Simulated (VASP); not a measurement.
# CsCl in VASP: notebook

The runs below take CsCl through single point, with PBE.

Program: VASP 6.6.1. These are calculated values, not measurements. Logs are shortened: lines on timing, memory, paths and dates and some standing lists are left out, and cuts for length are marked.

## 1. The cell of the first run

It takes space group P4/mmm (No. 123, tetragonal). Conventional cell: a = 4.123 Å, b = 4.123 Å, c = 4.020 Å, α = 90.00°, β = 90.00°, γ = 90.00°. Cs (site symmetry 4/mmm) has 8 Cl at 3.54 Å and 6 Cs at 4.02 to 4.12 Å within 4.7 Å. Within 4.7 Å of Cl (site symmetry 4/mmm) lie 8 Cs at 3.54 Å and 6 Cl at 4.02 to 4.12 Å.

## 2. Single point, PBE (strain +0.000 along x and y, -0.025 along z)

The input, INCAR:

```
PREC = Accurate
ENCUT = 520
EDIFF = 1E-7
ISMEAR = 0
SIGMA = 0.05
LREAL = False
LASPH = True
NELM = 60
ALGO = Normal
ISIF = 2
LWAVE = False
LCHARG = False
GGA = PE
NBANDS = 15
```

The input, KPOINTS:

```
regular mesh
0
Gamma
  6 6 6
```

The input, POSCAR:

```
CsCl
1.0
    4.1230000000      0.0000000000      0.0000000000
    0.0000000000      4.1230000000      0.0000000000
    0.0000000000      0.0000000000      4.0199250000
Cs Cl
1 1
Direct
    0.0000000000      0.0000000000      0.0000000000
    0.5000000000      0.5000000000      0.5000000000
```

Potentials or basis: VASP PAW PBE potentials, release 64 (Cs_sv, Cl).

Run with:

```console
$ cat potpaw_PBE.64/Cs_sv/POTCAR potpaw_PBE.64/Cl/POTCAR > POTCAR
$ mpirun -np 1 vasp_std > vasp.out
```

OUTCAR:

```text
PREC = Accurate
   ENCUT = 520
   EDIFF = 1E-7
   ISMEAR = 0
   LREAL = False
   LASPH = True
   NELM = 60
   ISIF = 2
   GGA = PE

 ion  position               nearest neighbor table
   1  0.000  0.000  0.000-
   2  0.500  0.500  0.500-

  LATTYP: Found a simple tetragonal cell.
 ALAT       =     4.1230000000
 C/A-ratio  =     0.9750000000

  Lattice vectors:

 A1 = (   4.1230000000,   0.0000000000,   0.0000000000)
 A2 = (   0.0000000000,   4.1230000000,   0.0000000000)
 A3 = (   0.0000000000,   0.0000000000,   4.0199250000)

Analysis of symmetry for initial positions (statically):
=====================================================================
 Subroutine PRICEL returns:
 Original cell was already a primitive cell.

 Routine SETGRP: Setting up the symmetry group for a
 simple tetragonal supercell.

 Subroutine GETGRP returns: Found 16 space group operations
 (whereof 16 operations were pure point group operations)
 out of a pool of 16 trial point group operations.

The static configuration has the point symmetry D_4h.

Analysis of symmetry for dynamics (positions and initial velocities):
=====================================================================
 Subroutine PRICEL returns:
 Original cell was already a primitive cell.

 Routine SETGRP: Setting up the symmetry group for a
 simple tetragonal supercell.

 Subroutine GETGRP returns: Found 16 space group operations
 (whereof 16 operations were pure point group operations)
 out of a pool of 16 trial point group operations.

The dynamic configuration has the point symmetry D_4h.

 Subroutine INISYM returns: Found 16 space group operations
 (whereof 16 operations are pure point group operations),
 and found     1 'primitive' translations

----------------------------------------------------------------------------------------

                                     Primitive cell

  volume of cell :      68.3352

  direct lattice vectors                    reciprocal lattice vectors
     4.123000000  0.000000000  0.000000000     0.242541838  0.000000000  0.000000000
     0.000000000  4.123000000  0.000000000     0.000000000  0.242541838  0.000000000
     0.000000000  0.000000000  4.019925000     0.000000000  0.000000000  0.248760860

  length of vectors
     4.123000000  4.123000000  4.019925000     0.242541838  0.242541838  0.248760860

  position of ions in fractional coordinates (direct lattice)
     0.000000000  0.000000000  0.000000000
     0.500000000  0.500000000  0.500000000

  ion indices of the primitive-cell ions
   primitive index   ion index
                 1           1
                 2           2

----------------------------------------------------------------------------------------

 KPOINTS: regular mesh

Automatic generation of k-mesh.
 Grid dimensions read from file:
 generate k-points for:    6    6    6

 Generating k-lattice:

  Cartesian coordinates                     Fractional coordinates (reciprocal lattice)
     0.040423640  0.000000000  0.000000000     0.166666667  0.000000000  0.000000000
     0.000000000  0.040423640  0.000000000     0.000000000  0.166666667  0.000000000
     0.000000000  0.000000000  0.041460143     0.000000000  0.000000000  0.166666667

  Length of vectors
     0.040423640  0.040423640  0.041460143

  Shift w.r.t. Gamma in fractional coordinates (k-lattice)
     0.000000000  0.000000000  0.000000000

 Subroutine IBZKPT returns following result:
 ===========================================

 Found     40 irreducible k-points:

 Following reciprocal coordinates:
            Coordinates               Weight
  0.000000  0.000000  0.000000      1.000000
  0.166667  0.000000  0.000000      4.000000
  0.333333  0.000000  0.000000      4.000000
  0.500000  0.000000  0.000000      2.000000
  0.166667  0.166667  0.000000      4.000000
  0.333333  0.166667  0.000000      8.000000
[... 16 lines left out ...]
  0.333333  0.000000  0.333333      8.000000
  0.500000  0.000000  0.333333      4.000000
 [... further k-points ...]
   k-points           NKPTS =     40   k-points in BZ     NKDIM =     40   number of bands    NBANDS=     15
   number of dos      NEDOS =    301   number of ions     NIONS =      2
   total plane-waves  NPLWV =  30720
   dimension x,y,z NGX =    32 NGY =   32 NGZ =   30
   dimension x,y,z NGXF=    64 NGYF=   64 NGZF=   60
   ions per type =               1   1
   NGX,Y,Z   is equivalent  to a cutoff of  12.90, 12.90, 12.41 a.u.
   NGXF,Y,Z  is equivalent  to a cutoff of  25.81, 25.81, 24.81 a.u.
 SYSTEM =  unknown system
   PREC   = accura    normal or accurate (medium, high low for compatibility)
   ISTART =      0    job   : 0-new  1-cont  2-samecut
   ICHARG =      2    charge: 1-file 2-atom 10-const
   ISPIN  =      1    spin polarized calculation?
   LNONCOLLINEAR =      F non collinear calculations
   LSORBIT =      F    spin-orbit coupling
   LASPH  =      T    aspherical Exc in radial PAW
   ENCUT  =  520.0 eV  38.22 Ry    6.18 a.u.   7.67  7.67  7.47*2*pi/ulx,y,z
   NELM   =     60;   NELMIN=  2; NELMDL= -5     # of ELM steps
   EDIFF  = 0.1E-06   stopping-criterion for ELM
   LREAL  =      F    real-space projection
   EDIFFG = 0.1E-05   stopping-criterion for IOM
   NSW    =      0    number of steps for IOM
   IBRION =     -1    ionic relax: 0-MD 1-quasi-New 2-CG
   NFREE  =      0    steps in history (QN), initial steepest desc. (CG)
   ISIF   =      2    stress and relaxation
   ISYM   =      2    0-nonsym 1-usesym 2-fastsym
   POTIM  = 0.5000    time-step for ionic-motion
   TEBEG  =    0.0;   TEEND  =   0.0 temperature during run
   PSTRESS=    0.0 pullay stress
   NELECT =      16.0000    total number of electrons
   NUPDOWN=      -1.0000    fix difference up-down
   EMIN   =  10.00;   EMAX   =-10.00  energy-range for DOS
   EFERMI =   0.00;   METHOD = LEGACY
   ISMEAR =     0;   SIGMA  =   0.05  broadening in eV -4-tet -1-fermi 0-gaus
   EFERMI_NEDOS =   21; number of points for ismear=-14 and -15
   IALGO  =     38    algorithm
   IMIX   =      4    mixing-type and parameters
     AMIX     =   0.40;   BMIX     =  1.00
     AMIX_MAG =   1.60;   BMIX_MAG =  1.00
  volume/ion in A,a.u.               =      34.17       230.57
  Fermi-wavevector in a.u.,A,eV,Ry     =   1.009020  1.906772 13.852393  1.018122
  Thomas-Fermi vector in A             =   2.141923
   LORBIT       =      0    0 simple, 1 ext, 2 COOP (PROOUT), +10 PAW based schemes
   GGA     = PE    functional components
   LHFCALC =     F    Hartree Fock is set to
   AEXX    =    0.0000 exact exchange contribution
   IVDW    =     0    specifies the selected vdW correction
   LEPSILON=     F    determine dielectric tensor
   LRPA    =     F    only Hartree local field effects (RPA)
 non-spin polarized calculation
 Gauss-broadening in eV      SIGMA  =   0.05
  energy-cutoff  :      520.00
  volume of cell :       68.34
 maximum number of plane-waves:      1862
 NGX is ok and might be reduce to    32
   NGX = 15   NGY = 15   NGZ = 15

 number of electron      16.0000002 magnetization

 Free energy of the ion-electron system (eV)
  ---------------------------------------------------
  ext. energy  EPLUGINS =         0.00000000
  ---------------------------------------------------
  free energy    TOTEN  =        -6.50983334 eV

  energy without entropy =       -6.50983334  energy(sigma->0) =       -6.50983334

 E-fermi :   0.1110     XC(G=0):  -8.3737

 val. band max:       -0.1252593766   @ k =   0.0000   0.0000   0.0000
 cond. band min:       5.1522095754   @ k =   0.0000   0.0000   0.0000
 fundamental gap:      5.2774689520
 Fermi energy:         0.1109740554

 k-point     1 :       0.0000    0.0000    0.0000
  band No.  band energies     occupation
      1     -19.5345      2.00000
      2     -12.3927      2.00000
      3      -6.0280      2.00000
      4      -6.0280      2.00000
      5      -5.9478      2.00000
      6      -0.2040      2.00000
      7      -0.2040      2.00000
      8      -0.1253      2.00000
      9       5.1522      0.00000
     10       5.1612      0.00000
     11       5.2621      0.00000
     12       9.7822      0.00000
     13      10.0203      0.00000
     14      10.0203      0.00000
     15      12.9565      0.00000

 k-point     2 :       0.1667    0.0000    0.0000
  band No.  band energies     occupation
      1     -19.5136      2.00000
      2     -12.4066      2.00000
      3      -6.1661      2.00000
      4      -5.9911      2.00000
      5      -5.9136      2.00000
      6      -0.5572      2.00000
      7      -0.2728      2.00000
      8      -0.1824      2.00000
      9       5.3803      0.00000
     10       5.7240      0.00000
     11       5.9437      0.00000
     12       9.6254      0.00000
     13       9.8240      0.00000
     14      10.1776      0.00000
     15      11.5976      0.00000

 k-point     3 :       0.3333    0.0000    0.0000
  band No.  band energies     occupation
      1     -19.4713      2.00000
      2     -12.4378      2.00000
      3      -6.4108      2.00000
      4      -5.9145      2.00000
      5      -5.8432      2.00000
      6      -1.1415      2.00000
      7      -0.4151      2.00000
      8      -0.3013      2.00000
      9       5.8584      0.00000
     10       6.8621      0.00000
     11       7.6691      0.00000
     12       9.4710      0.00000
     13       9.5942      0.00000
     14       9.8951      0.00000
     15      10.5695      0.00000
[... 343 lines left out ...]
 k-point    23 :       0.3333    0.0000    0.3333
  band No.  band energies     occupation
      1     -19.3999      2.00000
      2     -12.3595      2.00000
      3      -6.6549      2.00000
      4      -6.4828      2.00000
      5      -5.8190      2.00000
      6      -0.8714      2.00000
      7      -0.5334      2.00000
      8      -0.3481      2.00000
      9       6.1495      0.00000
     10       6.5659      0.00000
     11       8.1293      0.00000
     12       8.7942      0.00000
     13       8.9654      0.00000
     14       9.9327      0.00000
     15      11.4721      0.00000

 k-point    24 :       0.5000    0.0000    0.3333
  band No.  band energies     occupation
      1     -19.3812      2.00000
      2     -12.3386      2.00000
      3      -6.7095      2.00000
      4      -6.6581      2.00000
      5      -5.7919      2.00000
      6      -0.7789      2.00000
      7      -0.5903      2.00000
      8      -0.3332      2.00000
      9       6.0824      0.00000
     10       6.2484      0.00000
     11       8.1217      0.00000
     12       8.1425      0.00000
     13       9.6503      0.00000
     14      11.2479      0.00000
     15      12.1608      0.00000

 [... further k-points ...]
[... 5 lines left out ...]
  --------------------------------------------------------------------------------------
  -------------------------------------------------------------------------------------
  Total        0.5587932      0.5587932      0.8765748      0.0000000      0.0000000      0.0000000
  in kB       13.1013821     13.1013821     20.5520411      0.0000000      0.0000000      0.0000000
  external PRESSURE =      15.5849351 kB  Pullay stress =       0.0000000 kB

 VOLUME and BASIS-vectors are now :
 -----------------------------------------------------------------------------
  energy-cutoff  :      520.00
  volume of cell :       68.34
      direct lattice vectors                 reciprocal lattice vectors
     4.123000000  0.000000000  0.000000000     0.242541838  0.000000000  0.000000000
     0.000000000  4.123000000  0.000000000     0.000000000  0.242541838  0.000000000
     0.000000000  0.000000000  4.019925000     0.000000000  0.000000000  0.248760860

 POSITION                                       TOTAL-FORCE (eV/Angst)
 -----------------------------------------------------------------------------------
      0.00000      0.00000      0.00000         0.000000      0.000000      0.000000
      2.06150      2.06150      2.00996         0.000000      0.000000      0.000000
 -----------------------------------------------------------------------------------
    total drift:                                0.000000      0.000000     -0.000000

  FREE ENERGIE OF THE ION-ELECTRON SYSTEM (eV)
  ---------------------------------------------------
  free  energy   TOTEN  =        -6.5098333418 eV

  energy  without entropy=       -6.5098333418  energy(sigma->0) =       -6.50983334
```

Wall time 22 s (1 thread of Intel Xeon Platinum 8488C (Sapphire Rapids), shared host); peak memory 0.2 GiB.

Results:

```yaml
Free_energy: -6.5098 eV
Pressure: 1.6 GPa
Band_gap_on_the_k_mesh: 5.28 eV, direct
```

Caveat: the cell differs from its parent crystal (strain +0.000 along x and y, -0.025 along z); spin-orbit coupling is left out, which moves the levels of the heavy elements. A k mesh can miss the band edges.

## 3. Single point, PBE (strain -0.050 along x and y, -0.050 along z)

The input, INCAR:

```
  PREC = Accurate
  ENCUT = 500
  EDIFF = 1E-6
  ISMEAR = 0
  SIGMA = 0.05
  LREAL = False
  LASPH = True
  NELM = 120
  ALGO = Normal
  ISIF = 2
  LWAVE = False
  LCHARG = True
  GGA = PE
  LELF = True
  LVHAR = True
  NBANDS = 15
  GGA_COMPAT = False
```

KPOINTS is that of step 2.

The input, POSCAR:

```
CsCl
1.0
    3.9168500000      0.0000000000      0.0000000000
    0.0000000000      3.9168500000      0.0000000000
    0.0000000000      0.0000000000      3.9168500000
Cs Cl
1 1
Direct
    0.0000000000      0.0000000000      0.0000000000
    0.5000000000      0.5000000000      0.5000000000
```

Potentials or basis: VASP PAW PBE potentials, release 64 (Cs_sv, Cl).

Run with:

```console
$ cat potpaw_PBE.64/Cs_sv/POTCAR potpaw_PBE.64/Cl/POTCAR > POTCAR
$ mpirun -np 1 vasp_std > vasp.out
```

It took 28 s on 1 thread of Intel Xeon 8259CL, shared host; peak memory 0.17 GiB.

The run converged. Its results:

```yaml
Free_energy: -6.3427 eV
Pressure: 5.4 GPa
Band_gap_on_the_k_mesh: 5.17 eV, direct
```

Levels at points of the mesh, in eV from the valence-band top:
| k point | band 4 | band 5 | band 6 | band 7 | band 8 | band 9 | band 10 | band 11 | band 12 | band 13 |
| --- | --- | --- | --- | --- | --- | --- | --- | --- | --- | --- |
| (0.00, 0.00, 0.00) | -5.63 | -5.63 | 0.00 | 0.00 | 0.00 | 5.17 | 5.17 | 6.04 | 10.54 | 10.54 |
| (0.50, 0.00, 0.00) | -5.37 | -5.37 | -1.53 | -0.43 | -0.43 | 6.42 | 8.38 | 9.18 | 9.95 | 10.16 |
| (0.50, 0.50, 0.00) | -6.78 | -5.23 | -0.45 | -0.45 | -0.18 | 6.06 | 6.12 | 8.11 | 8.11 | 13.34 |
| (0.50, 0.50, 0.50) | -6.37 | -6.37 | -1.56 | -1.56 | -1.56 | 9.19 | 9.19 | 9.19 | 11.45 | 11.45 |

Caveat: the cell differs from its parent crystal (strain -0.050 along x and y, -0.050 along z); spin-orbit coupling is left out, which moves the levels of the heavy elements.
